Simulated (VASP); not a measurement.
# Se (Fd-3m) in VASP: notebook

Se is run at these levels: PBE; tasks: single point.

Program: VASP 6.6.1. These are calculated values, not measurements. Logs are shortened: lines on timing, memory, paths and dates and some standing lists are left out, and cuts for length are marked.

## (1) The cell of the first run

Symmetry: Fd-3m, No. 227, cubic system. Conventional cell: a = 6.333 Å, b = 6.333 Å, c = 6.333 Å, α = 90.00°, β = 90.00°, γ = 90.00°. Within 3.6 Å of Se (site symmetry -43m) lie 4 Se at 2.74 Å.

This isn't the form of Se at room conditions, which is trigonal, of chains.

## (2) Single point, PBE

Contents of INCAR:

```
  PREC = Accurate
  ENCUT = 520
  EDIFF = 1E-6
  ISMEAR = -1
  SIGMA = 0.06122561905347299
  LREAL = False
  LASPH = True
  NELM = 100
  ALGO = Normal
  ISIF = 2
  LWAVE = False
  LCHARG = True
  GGA = PE
  LELF = True
  LVHAR = True
  NBANDS = 13
```

Contents of KPOINTS:

```
Automatic mesh
0
Gamma
  15 15 15
```

Contents of POSCAR:

```
Se
1.0
    0.0000000000      3.1664636212      3.1664636212
    3.1664636212      0.0000000000      3.1664636212
    3.1664636212      3.1664636212      0.0000000000
Se
2
Direct
    0.0000000000      0.0000000000      0.0000000000
    0.2500000000      0.2500000000      0.2500000000
```

Potentials or basis: VASP PAW PBE potentials, release 64 (Se).

On the command line:

```console
$ cat potpaw_PBE.64/Se/POTCAR > POTCAR
$ mpirun -np 1 vasp_std > vasp.out
```

OUTCAR:

```text
PREC = Accurate
   ENCUT = 520
   EDIFF = 1E-6
   ISMEAR = -1
   LREAL = False
   LASPH = True
   NELM = 100
   ISIF = 2
   GGA = PE

 ion  position               nearest neighbor table
   1  0.000  0.000  0.000-   2 2.74   2 2.74   2 2.74   2 2.74
   2  0.250  0.250  0.250-   1 2.74   1 2.74   1 2.74   1 2.74

  LATTYP: Found a face centered cubic cell.
 ALAT       =     6.3329272424

  Lattice vectors:

 A1 = (   0.0000000000,   3.1664636212,   3.1664636212)
 A2 = (   3.1664636212,   0.0000000000,   3.1664636212)
 A3 = (   3.1664636212,   3.1664636212,   0.0000000000)

Analysis of symmetry for initial positions (statically):
=====================================================================
 Subroutine PRICEL returns:
 Original cell was already a primitive cell.

 Routine SETGRP: Setting up the symmetry group for a
 face centered cubic supercell.

 Subroutine GETGRP returns: Found 48 space group operations
 (whereof 24 operations were pure point group operations)
 out of a pool of 48 trial point group operations.

The static configuration has the point symmetry T_d .
 The point group associated with its full space group is O_h .

Analysis of symmetry for dynamics (positions and initial velocities):
=====================================================================
 Subroutine PRICEL returns:
 Original cell was already a primitive cell.

 Routine SETGRP: Setting up the symmetry group for a
 face centered cubic supercell.

 Subroutine GETGRP returns: Found 48 space group operations
 (whereof 24 operations were pure point group operations)
 out of a pool of 48 trial point group operations.

The dynamic configuration has the point symmetry T_d .
 The point group associated with its full space group is O_h .

 Subroutine INISYM returns: Found 48 space group operations
 (whereof 24 operations are pure point group operations),
 and found     1 'primitive' translations

----------------------------------------------------------------------------------------

                                     Primitive cell

  volume of cell :      63.4970

  direct lattice vectors                    reciprocal lattice vectors
     0.000000000  3.166463621  3.166463621    -0.157904862  0.157904862  0.157904862
     3.166463621  0.000000000  3.166463621     0.157904862 -0.157904862  0.157904862
     3.166463621  3.166463621  0.000000000     0.157904862  0.157904862 -0.157904862

  length of vectors
     4.478055798  4.478055798  4.478055798     0.273499243  0.273499243  0.273499243

  position of ions in fractional coordinates (direct lattice)
     0.000000000  0.000000000  0.000000000
     0.250000000  0.250000000  0.250000000

  ion indices of the primitive-cell ions
   primitive index   ion index
                 1           1
                 2           2

----------------------------------------------------------------------------------------

 KPOINTS: Automatic mesh

Automatic generation of k-mesh.
 Grid dimensions read from file:
 generate k-points for:   15   15   15

 Generating k-lattice:

  Cartesian coordinates                     Fractional coordinates (reciprocal lattice)
    -0.010526991  0.010526991  0.010526991     0.066666667  0.000000000  0.000000000
     0.010526991 -0.010526991  0.010526991     0.000000000  0.066666667  0.000000000
     0.010526991  0.010526991 -0.010526991     0.000000000  0.000000000  0.066666667

  Length of vectors
     0.018233283  0.018233283  0.018233283

  Shift w.r.t. Gamma in fractional coordinates (k-lattice)
     0.000000000  0.000000000  0.000000000

 Subroutine IBZKPT returns following result:
 ===========================================

 Found    120 irreducible k-points:

 Following reciprocal coordinates:
            Coordinates               Weight
  0.000000  0.000000  0.000000      1.000000
  0.066667  0.000000  0.000000      8.000000
  0.133333  0.000000  0.000000      8.000000
  0.200000  0.000000  0.000000      8.000000
  0.266667  0.000000  0.000000      8.000000
  0.333333  0.000000  0.000000      8.000000
[... 16 lines left out ...]
  0.133333  0.133333  0.000000      6.000000
  0.200000  0.133333  0.000000     24.000000
 [... further k-points ...]
   k-points           NKPTS =    120   k-points in BZ     NKDIM =    120   number of bands    NBANDS=     13
   number of dos      NEDOS =    301   number of ions     NIONS =      2
   total plane-waves  NPLWV =  46656
   dimension x,y,z NGX =    36 NGY =   36 NGZ =   36
   dimension x,y,z NGXF=    72 NGYF=   72 NGZF=   72
   ions per type =               2
   NGX,Y,Z   is equivalent  to a cutoff of  13.36, 13.36, 13.36 a.u.
   NGXF,Y,Z  is equivalent  to a cutoff of  26.73, 26.73, 26.73 a.u.
 SYSTEM =  unknown system
   PREC   = accura    normal or accurate (medium, high low for compatibility)
   ISTART =      0    job   : 0-new  1-cont  2-samecut
   ICHARG =      2    charge: 1-file 2-atom 10-const
   ISPIN  =      1    spin polarized calculation?
   LNONCOLLINEAR =      F non collinear calculations
   LSORBIT =      F    spin-orbit coupling
   LASPH  =      T    aspherical Exc in radial PAW
   ENCUT  =  520.0 eV  38.22 Ry    6.18 a.u.   8.33  8.33  8.33*2*pi/ulx,y,z
   NELM   =    100;   NELMIN=  2; NELMDL= -5     # of ELM steps
   EDIFF  = 0.1E-05   stopping-criterion for ELM
   LREAL  =      F    real-space projection
   EDIFFG = 0.1E-04   stopping-criterion for IOM
   NSW    =      0    number of steps for IOM
   IBRION =     -1    ionic relax: 0-MD 1-quasi-New 2-CG
   NFREE  =      0    steps in history (QN), initial steepest desc. (CG)
   ISIF   =      2    stress and relaxation
   ISYM   =      2    0-nonsym 1-usesym 2-fastsym
   POTIM  = 0.5000    time-step for ionic-motion
   TEBEG  =    0.0;   TEEND  =   0.0 temperature during run
   PSTRESS=    0.0 pullay stress
   NELECT =      12.0000    total number of electrons
   NUPDOWN=      -1.0000    fix difference up-down
   EMIN   =  10.00;   EMAX   =-10.00  energy-range for DOS
   EFERMI =   0.00;   METHOD = LEGACY
   ISMEAR =    -1;   SIGMA  =   0.06  broadening in eV -4-tet -1-fermi 0-gaus
   EFERMI_NEDOS =   21; number of points for ismear=-14 and -15
   IALGO  =     38    algorithm
   IMIX   =      4    mixing-type and parameters
     AMIX     =   0.40;   BMIX     =  1.00
     AMIX_MAG =   1.60;   BMIX_MAG =  1.00
  volume/ion in A,a.u.               =      31.75       214.25
  Fermi-wavevector in a.u.,A,eV,Ry     =   0.939473  1.775346 12.008619  0.882609
  Thomas-Fermi vector in A             =   2.066788
   LORBIT       =      0    0 simple, 1 ext, 2 COOP (PROOUT), +10 PAW based schemes
   GGA     = PE    functional components
   LHFCALC =     F    Hartree Fock is set to
   AEXX    =    0.0000 exact exchange contribution
   IVDW    =     0    specifies the selected vdW correction
   LEPSILON=     F    determine dielectric tensor
   LRPA    =     F    only Hartree local field effects (RPA)
 non-spin polarized calculation
  energy-cutoff  :      520.00
  volume of cell :       63.50
 maximum number of plane-waves:      1736
 NGX is ok and might be reduce to    36

 number of electron      11.9999999 magnetization

 Free energy of the ion-electron system (eV)
  ---------------------------------------------------
  ext. energy  EPLUGINS =         0.00000000
  ---------------------------------------------------
  free energy    TOTEN  =        -6.00457031 eV

  energy without entropy =       -5.98275484  energy(sigma->0) =       -5.99366257

 E-fermi :   1.9967     XC(G=0):  -8.1486

 val. band max:        1.9933092928   @ k =  -0.3333   0.2667   0.0000
 cond. band min:       2.0034237052   @ k =  -0.4000   0.2000   0.0667
 fundamental gap:      0.0101144125
 Fermi energy:         1.9966783222

 k-point     1 :       0.0000    0.0000    0.0000
  band No.  band energies     occupation
      1     -13.2272      2.00000
      2      -8.2555      2.00000
      3      -1.3769      2.00000
      4      -1.3769      2.00000
      5      -1.3769      2.00000
      6       1.2608      1.99999
      7       1.2608      1.99999
      8       1.2608      1.99999
      9       6.4189      0.00000
     10       9.6770      0.00000
     11       9.6770      0.00000
     12      11.5741      0.00000
     13      11.5741      0.00000

 k-point     2 :       0.0667    0.0000    0.0000
  band No.  band energies     occupation
      1     -13.1985      2.00000
      2      -8.3271      2.00000
      3      -1.4185      2.00000
      4      -1.4185      2.00000
      5      -1.3957      2.00000
      6       1.3131      1.99997
      7       1.3224      1.99997
      8       1.3224      1.99997
      9       6.5662      0.00000
     10       9.5322      0.00000
     11       9.5322      0.00000
     12      11.4320      0.00000
     13      11.8602      0.00000

 k-point     3 :       0.1333    0.0000    0.0000
  band No.  band energies     occupation
      1     -13.1135      2.00000
      2      -8.5292      2.00000
      3      -1.5269      2.00000
      4      -1.5269      2.00000
      5      -1.4610      2.00000
      6       1.4857      1.99953
      7       1.4857      1.99953
      8       1.4905      1.99949
      9       6.9628      0.00000
     10       9.2762      0.00000
     11       9.2762      0.00000
     12      11.1435      0.00000
     13      12.5365      0.00000

 k-point     4 :       0.2000    0.0000    0.0000
  band No.  band energies     occupation
      1     -12.9773      2.00000
      2      -8.8287      2.00000
      3      -1.6676      2.00000
      4      -1.6676      2.00000
      5      -1.5785      2.00000
      6       1.7028      1.98366
      7       1.7028      1.98366
      8       1.8174      1.89837
      9       7.4837      0.00000
     10       9.1023      0.00000
     11       9.1023      0.00000
     12      10.9067      0.00000
     13      13.3733      0.00000

 k-point     5 :       0.2667    0.0000    0.0000
  band No.  band energies     occupation
      1     -12.7996      2.00000
      2      -9.1824      2.00000
      3      -1.8089      2.00000
      4      -1.8089      2.00000
      5      -1.7270      2.00000
      6       1.9237      1.53401
      7       1.9237      1.53401
      8       2.2750      0.02102
      9       7.9542      0.00000
     10       9.0883      0.00000
     11       9.0883      0.00000
     12      10.7711      0.00000
     13      13.4266      0.00000
[... 257 lines left out ...]
 k-point    22 :      -0.0667    0.0667    0.0000
  band No.  band energies     occupation
      1     -13.1508      2.00000
      2      -8.4418      2.00000
      3      -1.5936      2.00000
      4      -1.4344      2.00000
      5      -1.3573      2.00000
      6       1.3219      1.99997
      7       1.3535      1.99995
      8       1.5587      1.99844
      9       6.7973      0.00000
     10       9.1906      0.00000
     11       9.5236      0.00000
     12      11.5321      0.00000
     13      11.7949      0.00000

 k-point    23 :       0.1333    0.1333    0.0000
  band No.  band energies     occupation
      1     -13.0739      2.00000
      2      -8.6168      2.00000
      3      -1.7422      2.00000
      4      -1.7422      2.00000
      5      -1.0491      2.00000
      6       0.9732      2.00000
      7       1.8066      1.91421
      8       1.8066      1.91421
      9       7.1567      0.00000
     10       8.4985      0.00000
     11       9.9248      0.00000
     12      12.0066      0.00000
     13      12.0066      0.00000

 k-point    24 :       0.2000    0.1333    0.0000
  band No.  band energies     occupation
      1     -12.9711      2.00000
      2      -8.8372      2.00000
      3      -1.9167      2.00000
      4      -1.8928      2.00000
      5      -0.9416      2.00000
      6       0.9392      2.00000
      7       2.0547      0.55849
      8       2.0807      0.40471
      9       7.5766      0.00000
     10       8.1903      0.00000
     11       9.9508      0.00000
     12      11.8775      0.00000
     13      12.4531      0.00000

 [... further k-points ...]

------------------------ aborting loop because EDIFF is reached ----------------------------------------

  FORCE on cell =-STRESS in cart. coord.  units (eV):
  Direction    XX          YY          ZZ          XY          YZ          ZX
  --------------------------------------------------------------------------------------
  -------------------------------------------------------------------------------------
  Total        0.0087611      0.0087611      0.0087611      0.0000000      0.0000000      0.0000000
  in kB        0.2210629      0.2210629      0.2210629      0.0000000      0.0000000      0.0000000
  external PRESSURE =       0.2210629 kB  Pullay stress =       0.0000000 kB

 VOLUME and BASIS-vectors are now :
 -----------------------------------------------------------------------------
  energy-cutoff  :      520.00
  volume of cell :       63.50
      direct lattice vectors                 reciprocal lattice vectors
     0.000000000  3.166463621  3.166463621    -0.157904862  0.157904862  0.157904862
     3.166463621  0.000000000  3.166463621     0.157904862 -0.157904862  0.157904862
     3.166463621  3.166463621  0.000000000     0.157904862  0.157904862 -0.157904862

 POSITION                                       TOTAL-FORCE (eV/Angst)
 -----------------------------------------------------------------------------------
      0.00000      0.00000      0.00000         0.000000      0.000000      0.000000
      1.58323      1.58323      1.58323        -0.000000     -0.000000     -0.000000
 -----------------------------------------------------------------------------------
    total drift:                                0.000000      0.000000      0.000000

  FREE ENERGIE OF THE ION-ELECTRON SYSTEM (eV)
  ---------------------------------------------------
  free  energy   TOTEN  =        -6.0045703077 eV

  energy  without entropy=       -5.9827548381  energy(sigma->0) =       -5.99366257
```

Run time: 58 s. Hardware: 1 thread of Intel Xeon 8481C, shared host; peak memory 0.25 GiB.

Results:

| Item | Value |
| --- | --- |
| Free energy | -6.0046 eV |
| Pressure | 0.0 GPa |
| Band gap on the k mesh | zero (bands 6 and 7 overlap by 1.04 eV) |

## (3) Single point, PBE

This run uses another cell than the first one, of 31.11 Å³/atom.

Contents of INCAR:

```
ALGO = Normal ; EDIFF = 1E-7
ENCUT = 520 ; GGA = PE
ISIF = 2 ; ISMEAR = -1
LASPH = T ; LCHARG = T
LELF = T ; LREAL = F
LVHAR = T ; LWAVE = F
NBANDS = 13 ; NELM = 60
PREC = Accurate ; SIGMA = 0.06122561905347299
```

Contents of KPOINTS:

```
k-points
0
Gamma
  15 15 15
```

Contents of POSCAR:

```
Se
1.0
    0.0000000000      3.1452115472      3.1452115472
    3.1452115472      0.0000000000      3.1452115472
    3.1452115472      3.1452115472      0.0000000000
Se
2
Direct
    0.0000000000      0.0000000000      0.0000000000
    0.2500000000      0.2500000000      0.2500000000
```

Potentials or basis: VASP PAW PBE potentials, release 64 (Se).

On the command line:

```console
$ cat potpaw_PBE.64/Se/POTCAR > POTCAR
$ mpirun -np 1 vasp_std > vasp.out
```

It took 52 s on 1 thread of AMD EPYC 9R45 (Zen 5), shared host; peak memory 0.21 GiB.

Results (log left out):

```
Free energy            : -6.0012 eV
Pressure               : 0.8 GPa
Band gap on the k mesh : zero (bands 6 and 7 overlap by 1.07 eV)
```

Levels at points of the mesh, in eV from the Fermi level:
```tsv
k point	band 4	band 5	band 6	band 7	band 8	band 9
(0.00, 0.00, 0.00)	-3.45	-3.45	-0.77	-0.77	-0.77	4.41
```
